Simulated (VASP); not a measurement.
Write the native input for VASP 6.6.1 that does the following.

| Item | Value |
| --- | --- |
| Task | single point |
| Functional | PBE |
| Potentials or basis | VASP PAW PBE potentials, release 64 (Al, As, In_d) |
| Cutoff | 520 eV |
| k mesh | 8 × 8 × 8 |
| Occupations | fermi-dirac, width 0.02 eV |
| Spin | no spin polarisation |
| Dipole correction | no |
| Further INCAR settings | ALGO = Normal; EDIFF = 1e-06; NBANDS = 31 |

The structure of AlIn2As3 lies in POSCAR:

```
AlIn2As3
1.0
   -2.1292423626      2.1292423626      9.0538976401
    2.1292423626     -2.1292423626      9.0538976401
    2.1292423626      2.1292423626     -9.0538976401
Al As In
1 3 2
Direct
    0.0000000000      0.0000000000      0.0000000000
    0.4259992067      0.9259992067      0.5000000000
    0.7500000000      0.2500000000      0.5000000000
    0.0740007933      0.5740007933      0.5000000000
    0.3375244922      0.3375244922      0.0000000000
    0.6624755078      0.6624755078      0.0000000000
```

The input as run:

INCAR

```
PREC = Accurate
ENCUT = 520
EDIFF = 1E-6
ISMEAR = -1
SIGMA = 0.02
LREAL = F
LASPH = T
NELM = 60
ALGO = Normal
ISIF = 2
LWAVE = F
LCHARG = F
GGA = PE
NBANDS = 31
```

KPOINTS

```
Automatic mesh
0
Gamma
  8 8 8
```

Potentials or basis: VASP PAW PBE potentials, release 64 (Al, As, In_d).

Run with:

```console
$ cat potpaw_PBE.64/Al/POTCAR potpaw_PBE.64/As/POTCAR potpaw_PBE.64/In_d/POTCAR > POTCAR
$ mpirun -np 1 vasp_std > vasp.out
```

Results of the run:

```
Pressure               : 0.1 GPa
Largest force          : 0.004 eV/Å
Band gap on the k mesh : 0.11 eV
```

Caveat: semilocal functionals underestimate gaps, and a narrow one can read as zero; spin-orbit coupling is left out, which moves the levels of the heavy elements.

It took 13 min on 1 thread of Intel(R) Xeon(R) Platinum 8488C (Sapphire Rapids), on a shared host, peak memory 0.86 GiB.
